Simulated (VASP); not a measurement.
Crystal: CdPt3C.

```
CELL_PARAMETERS angstrom
4.05425 0.00000 0.00000
0.00000 4.05425 0.00000
0.00000 0.00000 4.05425
ATOMIC_POSITIONS crystal
Cd 0.50000 0.50000 0.50000
Pt 0.50000 0.00000 0.00000
Pt 0.00000 0.50000 0.00000
Pt 0.00000 0.00000 0.50000
C 0.00000 0.00000 0.00000
```

* Program: VASP 6.6.1
* Task: relaxation of cell and atoms
* Functional: PBEsol
* Potentials or basis: VASP PAW PBE potentials, release 64 (Cd, Pt, C)
* Cutoff: 600 eV
* k mesh: 6 × 6 × 6
* Occupations: gaussian, width 0.1 eV
* Spin: no spin polarisation

At the start: pressure 24.7 GPa; volume 13.33 Å³/atom.

**Question.** How do energy, volume and symmetry change on relaxing?

**Answer.** Over 4 steps the energy falls by 86.2 meV/atom and the volume is 14.56 Å³/atom (+9.3 %); space group Pm-3m (No. 221, to 0.1 Å) before and after.

Step by step:
```
step  energy change (eV)  largest force (eV/Å)  pressure (GPa)  volume (Å³)
   1              0.0000                0.0000           24.70        66.64
   2              1.1676                0.0000          -26.57        88.48
   3             -0.4292                0.0000           -1.39        73.21
   4             -0.4312                0.0000           -0.20        72.82
```

Final structure:
```cif
data_structure
_symmetry_space_group_name_H-M 'P 1'
_symmetry_Int_Tables_number 1
_cell_length_a 4.1759
_cell_length_b 4.1759
_cell_length_c 4.1759
_cell_angle_alpha 90.000
_cell_angle_beta 90.000
_cell_angle_gamma 90.000
_cell_volume 72.82
loop_
_atom_site_label
_atom_site_type_symbol
_atom_site_fract_x
_atom_site_fract_y
_atom_site_fract_z
_atom_site_occupancy
Cd1 Cd 0.50000 0.50000 0.50000 1
Pt1 Pt 0.50000 0.00000 0.00000 1
Pt2 Pt 0.00000 0.50000 0.00000 1
Pt3 Pt 0.00000 0.00000 0.50000 1
C1 C 0.00000 0.00000 0.00000 1
```

Caveat: the PAW data sets were made with another functional, which shifts forces and pressure a little.

Timing: the PBEsol cell relaxation behind this (5 atoms in its input) needed 80 s (wall time) on one MPI rank of AMD EPYC 7R13 (Zen 3). Command: `mpirun -np 1 vasp_std > vasp.out`. The host was shared with other jobs, which can slow a run.
